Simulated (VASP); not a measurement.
# PtSe2 in VASP: a series of runs

Runs on PtSe2. Level: PBE+D3(BJ). Tasks: single point.

All numbers are computed with VASP 6.6.1; they aren't measurements. Logs are shortened: lines on timing, memory, paths and dates and some standing lists are left out, and cuts for length are marked.

## Step 1: The cell of the first run

The cell holds a slab with vacuum, 3 atoms: a = 3.440 Å, b = 3.440 Å, c = 32.000 Å, α = 90.00°, β = 90.00°, γ = 120.00°.

## Step 2: Single point, PBE+D3(BJ) (biaxial strain -0.040, then relaxed in part)

The input, INCAR:

```
  ALGO = Normal
  DIPOL = 0.5 0.5 0.500
  EDIFF = 1E-6
  ENCUT = 400
  GGA = PE
  GGA_COMPAT = F
  IDIPOL = 3
  ISIF = 2
  ISMEAR = 0
  IVDW = 12
  LASPH = T
  LCHARG = F
  LDIPOL = T
  LREAL = F
  LWAVE = F
  NBANDS = 18
  NELM = 120
  NELMDL = -8
  PREC = Accurate
  SIGMA = 0.1
```

The input, KPOINTS:

```
k-points
0
Gamma
  12 12 1
```

The input, POSCAR:

```
PtSe2
1.0
    3.4398707195      0.0000000000      0.0000000000
   -1.7199353598      2.9790154288      0.0000000000
    0.0000000000      0.0000000000     32.0000000000
Pt Se
1 2
Direct
    0.0000000000      0.0000000000      0.5000000000
    0.3333333333      0.6666666667      0.5495666726
    0.3333333333      0.6666666667      0.4504333274
```

Potentials or basis: VASP PAW PBE potentials, release 64 (Pt, Se).

Run with:

```console
> cat potpaw_PBE.64/Pt/POTCAR potpaw_PBE.64/Se/POTCAR > POTCAR
> mpirun -np 1 vasp_std > vasp.out
```

OUTCAR:

```text
EDIFF = 1E-6
   ENCUT = 400
   GGA = PE
   ISIF = 2
   ISMEAR = 0
   IVDW = 12
   LASPH = T
   LREAL = F
   NELM = 120
   NELMDL = -8
   PREC = Accurate
 IVDW          = 12

 ion  position               nearest neighbor table
   1  0.000  0.000  0.500-   2 2.54   3 2.54   2 2.54   3 2.54   2 2.54   3 2.54
   2  0.333  0.667  0.550-   1 2.54   1 2.54   1 2.54
   3  0.333  0.667  0.450-   1 2.54   1 2.54   1 2.54

  LATTYP: Found a hexagonal cell.
 ALAT       =     3.4398707195
 C/A-ratio  =     9.3026751903

  Lattice vectors:

 A1 = (   3.4398707195,   0.0000000000,   0.0000000000)
 A2 = (  -1.7199353598,   2.9790154288,   0.0000000000)
 A3 = (   0.0000000000,   0.0000000000,  32.0000000000)

Analysis of symmetry for initial positions (statically):
=====================================================================
 Subroutine PRICEL returns:
 Original cell was already a primitive cell.

 Routine SETGRP: Setting up the symmetry group for a
 hexagonal supercell.

 Subroutine GETGRP returns: Found 12 space group operations
 (whereof 12 operations were pure point group operations)
 out of a pool of 24 trial point group operations.

The static configuration has the point symmetry D_3h.

Analysis of symmetry for dynamics (positions and initial velocities):
=====================================================================
 Subroutine PRICEL returns:
 Original cell was already a primitive cell.

 Routine SETGRP: Setting up the symmetry group for a
 hexagonal supercell.

 Subroutine GETGRP returns: Found 12 space group operations
 (whereof 12 operations were pure point group operations)
 out of a pool of 24 trial point group operations.

The dynamic configuration has the point symmetry D_3h.

 Subroutine INISYM returns: Found 12 space group operations
 (whereof 12 operations are pure point group operations),
 and found     1 'primitive' translations

----------------------------------------------------------------------------------------

                                     Primitive cell

  volume of cell :     327.9177

  direct lattice vectors                    reciprocal lattice vectors
     3.439870720  0.000000000  0.000000000     0.290708600  0.167840688  0.000000000
    -1.719935360  2.979015429  0.000000000     0.000000000  0.335681377  0.000000000
     0.000000000  0.000000000 32.000000000     0.000000000  0.000000000  0.031250000

  length of vectors
     3.439870720  3.439870720 32.000000000     0.335681377  0.335681377  0.031250000

  position of ions in fractional coordinates (direct lattice)
     0.000000000  0.000000000  0.500000000
     0.333333333  0.666666667  0.549566673
     0.333333333  0.666666667  0.450433327

  ion indices of the primitive-cell ions
   primitive index   ion index
                 1           1
                 2           2
                 3           3

----------------------------------------------------------------------------------------

 KPOINTS: k-points

Automatic generation of k-mesh.
 Grid dimensions read from file:
 generate k-points for:   12   12    1

 Generating k-lattice:

  Cartesian coordinates                     Fractional coordinates (reciprocal lattice)
     0.024225717  0.013986724  0.000000000     0.083333333  0.000000000  0.000000000
     0.000000000  0.027973448  0.000000000     0.000000000  0.083333333  0.000000000
     0.000000000  0.000000000  0.031250000     0.000000000  0.000000000  1.000000000

  Length of vectors
     0.027973448  0.027973448  0.031250000

  Shift w.r.t. Gamma in fractional coordinates (k-lattice)
     0.000000000  0.000000000  0.000000000

 Subroutine IBZKPT returns following result:
 ===========================================

 Found     19 irreducible k-points:

 Following reciprocal coordinates:
            Coordinates               Weight
  0.000000  0.000000  0.000000      1.000000
  0.083333 -0.000000  0.000000      6.000000
  0.166667  0.000000  0.000000      6.000000
  0.250000 -0.000000  0.000000      6.000000
  0.333333 -0.000000  0.000000      6.000000
  0.416667 -0.000000  0.000000      6.000000
[... 11 lines left out ...]
  0.333333  0.250000  0.000000     12.000000
  0.333333  0.333333  0.000000      2.000000
   k-points           NKPTS =     19   k-points in BZ     NKDIM =     19   number of bands    NBANDS=     18
   number of dos      NEDOS =    301   number of ions     NIONS =      3
   total plane-waves  NPLWV = 120960
   dimension x,y,z NGX =    24 NGY =   24 NGZ =  210
   dimension x,y,z NGXF=    48 NGYF=   48 NGZF=  420
   ions per type =               1   2
   NGX,Y,Z   is equivalent  to a cutoff of  11.60, 11.60, 10.91 a.u.
   NGXF,Y,Z  is equivalent  to a cutoff of  23.20, 23.20, 21.82 a.u.
 SYSTEM =  unknown system
   PREC   = accura    normal or accurate (medium, high low for compatibility)
   ISTART =      0    job   : 0-new  1-cont  2-samecut
   ICHARG =      2    charge: 1-file 2-atom 10-const
   ISPIN  =      1    spin polarized calculation?
   LNONCOLLINEAR =      F non collinear calculations
   LSORBIT =      F    spin-orbit coupling
   LASPH  =      T    aspherical Exc in radial PAW
   ENCUT  =  400.0 eV  29.40 Ry    5.42 a.u.   5.61  5.61 52.18*2*pi/ulx,y,z
   NELM   =    120;   NELMIN=  2; NELMDL= -8     # of ELM steps
   EDIFF  = 0.1E-05   stopping-criterion for ELM
   LREAL  =      F    real-space projection
   EDIFFG = 0.1E-04   stopping-criterion for IOM
   NSW    =      0    number of steps for IOM
   IBRION =     -1    ionic relax: 0-MD 1-quasi-New 2-CG
   NFREE  =      0    steps in history (QN), initial steepest desc. (CG)
   ISIF   =      2    stress and relaxation
   ISYM   =      2    0-nonsym 1-usesym 2-fastsym
   POTIM  = 0.5000    time-step for ionic-motion
   TEBEG  =    0.0;   TEEND  =   0.0 temperature during run
   PSTRESS=    0.0 pullay stress
   NELECT =      22.0000    total number of electrons
   NUPDOWN=      -1.0000    fix difference up-down
   EMIN   =  10.00;   EMAX   =-10.00  energy-range for DOS
   EFERMI =   0.00;   METHOD = LEGACY
   ISMEAR =     0;   SIGMA  =   0.10  broadening in eV -4-tet -1-fermi 0-gaus
   EFERMI_NEDOS =   21; number of points for ismear=-14 and -15
   IALGO  =     38    algorithm
   IMIX   =      4    mixing-type and parameters
     AMIX     =   0.40;   BMIX     =  1.00
     AMIX_MAG =   1.60;   BMIX_MAG =  1.00
  volume/ion in A,a.u.               =     109.31       737.63
  Fermi-wavevector in a.u.,A,eV,Ry     =   0.665213  1.257070  6.020693  0.442508
  Thomas-Fermi vector in A             =   1.739139
   LORBIT       =      0    0 simple, 1 ext, 2 COOP (PROOUT), +10 PAW based schemes
   GGA     = PE    functional components
   LHFCALC =     F    Hartree Fock is set to
   AEXX    =    0.0000 exact exchange contribution
   IVDW    =    12    specifies the selected vdW correction
   LEPSILON=     F    determine dielectric tensor
   LRPA    =     F    only Hartree local field effects (RPA)
 non-spin polarized calculation
 Gauss-broadening in eV      SIGMA  =   0.10
  energy-cutoff  :      400.00
  volume of cell :      327.92
 maximum number of plane-waves:      6021
 NGX is ok and might be reduce to    24
   NGX = 11   NGY = 11   NGZ =105

 dipolmoment           0.000000      0.000000      0.000000 electrons x Angstroem

 number of electron      21.9999996 magnetization

 dipolmoment           0.000000      0.000000     -0.000000 electrons x Angstroem

 Free energy of the ion-electron system (eV)
  ---------------------------------------------------
  ext. energy  EPLUGINS =         0.00000000
  ---------------------------------------------------
  free energy    TOTEN  =       -12.79440041 eV

  energy without entropy =      -12.77373442  energy(sigma->0) =      -12.78406741

 E-fermi :  -2.6678     XC(G=0):  -2.4071

 val. band max:       -2.7247475463   @ k =   0.2500  -0.0000   0.0000
 cond. band min:      -2.6660667096   @ k =   0.1667   0.0833   0.0000
 fundamental gap:      0.0586808367
 Fermi energy:        -2.6678073321

 k-point     1 :       0.0000    0.0000    0.0000
  band No.  band energies     occupation
      1     -17.9007      2.00000
      2     -16.6090      2.00000
      3      -9.4111      2.00000
      4      -7.3339      2.00000
      5      -7.3339      2.00000
      6      -6.8984      2.00000
[... 10 lines left out ...]
     17       2.1601      0.00000
     18       2.4023      0.00000

 k-point     2 :       0.0833   -0.0000    0.0000
  band No.  band energies     occupation
      1     -17.8196      2.00000
      2     -16.5641      2.00000
      3      -9.3123      2.00000
      4      -7.4653      2.00000
      5      -7.2558      2.00000
      6      -7.0344      2.00000
[... 10 lines left out ...]
     17       2.2947      0.00000
     18       2.5232      0.00000

 k-point     3 :       0.1667    0.0000    0.0000
  band No.  band energies     occupation
      1     -17.5870      2.00000
      2     -16.4367      2.00000
      3      -9.0447      2.00000
      4      -7.8074      2.00000
      5      -7.3367      2.00000
      6      -7.1583      2.00000
[... 10 lines left out ...]
     17       2.6847      0.00000
     18       2.8745      0.00000

 k-point     4 :       0.2500   -0.0000    0.0000
  band No.  band energies     occupation
      1     -17.2389      2.00000
      2     -16.2503      2.00000
      3      -8.7966      2.00000
      4      -8.1558      2.00000
      5      -7.6855      2.00000
      6      -7.3921      2.00000
[... 270 lines left out ...]
      4      -8.7469      2.00000
      5      -7.8079      2.00000
      6      -7.2967      2.00000
[... 10 lines left out ...]
     17       4.2488      0.00000
     18       5.2584      0.00000

 k-point    18 :       0.3333    0.2500    0.0000
  band No.  band energies     occupation
      1     -16.2295      2.00000
      2     -15.7289      2.00000
      3      -9.1122      2.00000
      4      -8.9836      2.00000
      5      -7.8202      2.00000
      6      -7.1329      2.00000
[... 10 lines left out ...]
     17       5.1287      0.00000
     18       6.1044      0.00000

 k-point    19 :       0.3333    0.3333    0.0000
  band No.  band energies     occupation
      1     -16.1656      2.00000
      2     -15.6944      2.00000
      3      -9.0923      2.00000
      4      -8.9689      2.00000
      5      -7.6448      2.00000
      6      -7.6096      2.00000
[... 10 lines left out ...]
     17       5.8570      0.00000
     18       6.0576      0.00000

------------------------ aborting loop because EDIFF is reached ----------------------------------------

 vacuum level on the upper side and lower side of the slab       (xc-potential included)        -0.094        -0.094

 Edisp (eV)   -0.99028

 E8    (eV) :    -0.4520

  FORCE on cell =-STRESS in cart. coord.  units (eV):
  Direction    XX          YY          ZZ          XY          YZ          ZX
  --------------------------------------------------------------------------------------
  -------------------------------------------------------------------------------------
  Total       1.56461     1.56461    -0.00197    -0.00000    -0.00000     0.00000
  in kB       7.64456     7.64456    -0.00965    -0.00000    -0.00000     0.00000
  external pressure =        5.09 kB  Pullay stress =        0.00 kB

 VOLUME and BASIS-vectors are now :
 -----------------------------------------------------------------------------
  energy-cutoff  :      400.00
  volume of cell :      327.92
      direct lattice vectors                 reciprocal lattice vectors
     3.439870720  0.000000000  0.000000000     0.290708600  0.167840688  0.000000000
    -1.719935360  2.979015429  0.000000000     0.000000000  0.335681377  0.000000000
     0.000000000  0.000000000 32.000000000     0.000000000  0.000000000  0.031250000

 POSITION                                       TOTAL-FORCE (eV/Angst)
 -----------------------------------------------------------------------------------
      0.00000      0.00000     16.00000        -0.000000      0.000000      0.000000
     -0.00000      1.98601     17.58613         0.000000     -0.000000      0.008285
     -0.00000      1.98601     14.41387        -0.000000     -0.000000     -0.008285
 -----------------------------------------------------------------------------------
    total drift:                                0.000000     -0.000000     -0.000000

  FREE ENERGIE OF THE ION-ELECTRON SYSTEM (eV)
  ---------------------------------------------------
  free  energy   TOTEN  =       -13.7846807947 eV

  energy  without entropy=      -13.7640148041  energy(sigma->0) =      -13.77434780

 vacuum level on the upper side and lower side of the slab         2.008         2.008
```

Run time: 1.8 min. Hardware: 1 thread of Intel Xeon (Emerald Rapids), shared host; peak memory 0.37 GiB.

Results:

* Free energy: -13.7847 eV
* Largest force: 0.008 eV/Å
* Band gap on the k mesh: zero (bands 11 and 12 overlap by 1.18 eV)
* Dispersion energy per atom: -0.330 eV

Forces on the atoms (eV/Å):
```
Pt   0.000  0.000  0.000
Se   0.000  0.000  0.008
Se   0.000  0.000 -0.008
```

Caveat: the cell differs from its parent crystal (biaxial strain -0.040, then relaxed in part); spin-orbit coupling is left out, which moves the levels of the heavy elements.

## Step 3: Single point, PBE+D3(BJ) (biaxial strain -0.020, then relaxed in part)

The input, INCAR:

```
PREC = Accurate
ENCUT = 400
EDIFF = 1E-6
ISMEAR = 0
SIGMA = 0.1
LREAL = False
LASPH = True
NELM = 120
ALGO = Normal
ISIF = 2
LWAVE = False
LCHARG = False
LDIPOL = True
IDIPOL = 3
DIPOL = 0.5 0.5 0.500
GGA = PE
IVDW = 12
NBANDS = 18
GGA_COMPAT = False
NELMDL = -8
```

The input, KPOINTS:

```
Automatic mesh
0
Gamma
  12 12 1
```

The input, POSCAR:

```
PtSe2
1.0
    3.5115346928      0.0000000000      0.0000000000
   -1.7557673464      3.0410782503      0.0000000000
    0.0000000000      0.0000000000     32.0000000000
Pt Se
1 2
Direct
    0.0000000000      0.0000000000      0.5000000000
    0.3333333333      0.6666666667      0.5480101744
    0.3333333333      0.6666666667      0.4519898256
```

Potentials or basis: VASP PAW PBE potentials, release 64 (Pt, Se).

Run with:

```console
> cat potpaw_PBE.64/Pt/POTCAR potpaw_PBE.64/Se/POTCAR > POTCAR
> mpirun -np 1 vasp_std > vasp.out
```

Run time: 2.6 min. Hardware: 1 thread of Intel Xeon 8481C, shared host; peak memory 0.38 GiB.

It converged, with:

```yaml
Free_energy: -13.8361 eV
Largest_force: 0.008 eV/Å
Band_gap_on_the_k_mesh: zero (bands 11 and 12 overlap by 0.99 eV)
Dispersion_energy_per_atom: -0.320 eV
```

Forces in eV/Å, atoms in the order of the input:
```
Pt   0.000  0.000  0.000
Se   0.000  0.000  0.008
Se   0.000  0.000 -0.008
```

Levels at points of the mesh, in eV from the Fermi level:
```tsv
k point	band 8	band 9	band 10	band 11	band 12	band 13	band 14	band 15
(0.00, 0.00, 0.00)	-2.77	-1.98	0.78	0.78	1.00	1.00	3.01	4.30
(0.50, 0.00, 0.00)	-2.97	-2.91	-1.85	-1.41	1.09	1.45	2.91	5.90
```

Caveat: the cell differs from its parent crystal (biaxial strain -0.020, then relaxed in part); spin-orbit coupling is left out, which moves the levels of the heavy elements.

## Step 4: Single point, PBE+D3(BJ) (biaxial strain +0.070, then relaxed in part)

The input, INCAR:

```
SYSTEM = PtSe2
ALGO = Normal
DIPOL = 0.5 0.5 0.500
EDIFF = 1E-6
ENCUT = 400
GGA = PE
GGA_COMPAT = .False.
IDIPOL = 3
ISIF = 2
ISMEAR = 0
IVDW = 12
LASPH = .True.
LCHARG = .True.
LDIPOL = .True.
LELF = .True.
LREAL = .False.
LVACPOTAV = .True.
LVHAR = .True.
LWAVE = .False.
NBANDS = 18
NELM = 120
NELMDL = -8
PREC = Accurate
SIGMA = 0.1
```

The input, KPOINTS:

```
k-points
0
Gamma
  12 12 1
  0 0 0
```

The input, POSCAR:

```
PtSe2
1.0
    3.8340225728      0.0000000000      0.0000000000
   -1.9170112864      3.3203609467      0.0000000000
    0.0000000000      0.0000000000     32.0000000000
Pt Se
1 2
Direct
    0.0000000000      0.0000000000      0.5000000000
    0.3333333333      0.6666666667      0.5421081144
    0.3333333333      0.6666666667      0.4578918856
```

Run with:

```console
> cat potpaw_PBE.64/Pt/POTCAR potpaw_PBE.64/Se/POTCAR > POTCAR
> mpirun -np 1 vasp_std > vasp.out
```

It took 2.3 min on 1 thread of Intel Xeon 8481C, shared host; peak memory 0.46 GiB.

Results (log left out):

```yaml
Free_energy: -13.6679 eV
Band_gap_on_the_k_mesh: zero (bands 11 and 12 overlap by 0.34 eV)
Dispersion_energy_per_atom: -0.275 eV
Work_function_of_the_upper_face: 4.46 eV
Work_function_of_the_lower_face: 4.46 eV
```

Levels at points of the mesh, in eV from the Fermi level:
| k point | band 8 | band 9 | band 10 | band 11 | band 12 | band 13 | band 14 | band 15 |
| --- | --- | --- | --- | --- | --- | --- | --- | --- |
| (0.00, 0.00, 0.00) | -2.24 | -0.75 | 0.30 | 0.30 | 0.52 | 0.52 | 1.64 | 3.96 |
| (0.50, 0.00, 0.00) | -2.93 | -2.32 | -2.17 | -1.73 | 1.06 | 1.16 | 3.17 | 5.42 |

Caveat: the cell differs from its parent crystal (biaxial strain +0.070, then relaxed in part); spin-orbit coupling is left out, which moves the levels of the heavy elements.

## Step 5: The runs side by side

| cell | gap on the mesh (eV) | largest force (eV/Å) |
| --- | --- | --- |
| a = 3.440, b = 3.440, c = 32.000 Å, angles 90.0, 90.0, 120.0°, 3 atoms, biaxial strain -0.040, then relaxed in part | none | 0.01 |
| a = 3.512, b = 3.512, c = 32.000 Å, angles 90.0, 90.0, 120.0°, 3 atoms, biaxial strain -0.020, then relaxed in part | none | 0.01 |
| a = 3.834, b = 3.834, c = 32.000 Å, angles 90.0, 90.0, 120.0°, 3 atoms, biaxial strain +0.070, then relaxed in part | none | - |

Alike in all rows: task single point; level PBE+D3(BJ); potentials or basis VASP PAW PBE potentials, release 64 (Pt, Se); no spin polarisation; k mesh 12 × 12 × 1; cutoff (eV) 400; smearing gaussian 0.1 eV.

Caveats: spin-orbit coupling is left out, which moves the levels of the heavy elements.

Absolute energies hang on the potentials; compare differences alone.

The gap in the log of VASP goes by the Fermi energy; the results here count the filled bands.